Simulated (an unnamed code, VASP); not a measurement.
# One calculation of SiO2, two programs

File INCAR:

```
PREC = Accurate
ENCUT = 600
EDIFF = 1E-7
ISMEAR = 0
SIGMA = 0.02
LREAL = F
LASPH = T
NELM = 80
ALGO = Normal
ISIF = 3
LWAVE = F
LCHARG = F
GGA = PE
IBRION = 2
NSW = 100
EDIFFG = -0.01
```

The input KPOINTS:

```
Automatic mesh
0
Gamma
  8 8 6
```

File POSCAR:

```
SiO2
1.0
    2.3037286126     -2.4656691803      0.0000000000
    2.3037286126      2.4656691803      0.0000000000
    0.0000000000      0.0000000000      4.3941094310
Si O
2 4
Direct
    0.3274316988      0.6725683012      0.2112983970
    0.6725683012      0.3274316988      0.7112983970
    0.1504442395      0.3734631219      0.8944089165
    0.8495557605      0.6265368781      0.3944089165
    0.3734631219      0.1504442395      0.3944089165
    0.6265368781      0.8495557605      0.8944089165
```

Input for the unnamed code:

```yaml
crystal:
  lattice:
    - [2.3037286126, -2.4656691803, 0.0]
    - [2.3037286126, 2.4656691803, 0.0]
    - [0.0, 0.0, 4.394109431]
  atoms:
    - { symbol: Si, position: [0.3274316988, 0.6725683012, 0.211298397] }
    - { symbol: Si, position: [0.6725683012, 0.3274316988, 0.711298397] }
    - { symbol: O, position: [0.1504442395, 0.3734631219, 0.8944089165] }
    - { symbol: O, position: [0.8495557605, 0.6265368781, 0.3944089165] }
    - { symbol: O, position: [0.3734631219, 0.1504442395, 0.3944089165] }
    - { symbol: O, position: [0.6265368781, 0.8495557605, 0.8944089165] }
basis:
  ecutwfc: 420
kpoints:
  mp_grid: { grid: [8, 8, 6] }
hamiltonian:
  xc: pbe
scf:
  occupations: { method: gaussian, width: 0.02 }
output:
  forces: true
  stress: true
  eigenvalues: true
  write_density: true
  write_potential: true
  elf: true
  volumetric_format: npy
relax:
  adjacent_minimum: "off"
  f_tol: 0.01
  max_steps: 80
  cell: { stress_tol: 0.05 }
```

Alike in both runs: task relaxation of cell and atoms; functional PBE; k mesh 8 × 8 × 6; occupations gaussian, width 0.02 eV; no spin polarisation.

|  | VASP | unnamed code |
| --- | --- | --- |
| version | VASP 6.6.1 | unnamed code |
| potentials or method | VASP PAW PBE potentials, release 64 (Si, O), cutoff 600 eV | scalar-relativistic, plane waves, PAW |
| valence electrons in the cell | 32 | 32 |

|  | VASP | unnamed code | unnamed code less VASP |
| --- | --- | --- | --- |
| gap on the k mesh at the Fermi level, each at its own relaxed structure (eV) | 1.76 | 1.77 | +0.012 |
| relaxed volume (Å³/atom) | 8.32 | 8.32 | +0.004 |
| relaxed cell length with the largest relative difference (Å) | 3.373 | 3.374 | +0.0013 |

Run times:

|  | unnamed code | VASP |
| --- | --- | --- |
| wall time | 36 s | not given |
| run on | 1 thread | 1 core |
| processor | AMD EPYC 7R43 (Zen 3) | Intel Xeon Platinum 8375C (Ice Lake) |
| launch command | `dft run input.yaml --threads 1 --pin off --max-ram 2560MiB --backend cpu --events-out ev --progress --plain --runs-dir out` | `mpirun -np 1 vasp_std > vasp.out` |

Each run was timed once on a host shared with other jobs, which can slow it. The unnamed code's time covers its whole relaxation, of 4 steps. The unnamed code was a development build. These times show the scale of the cost.
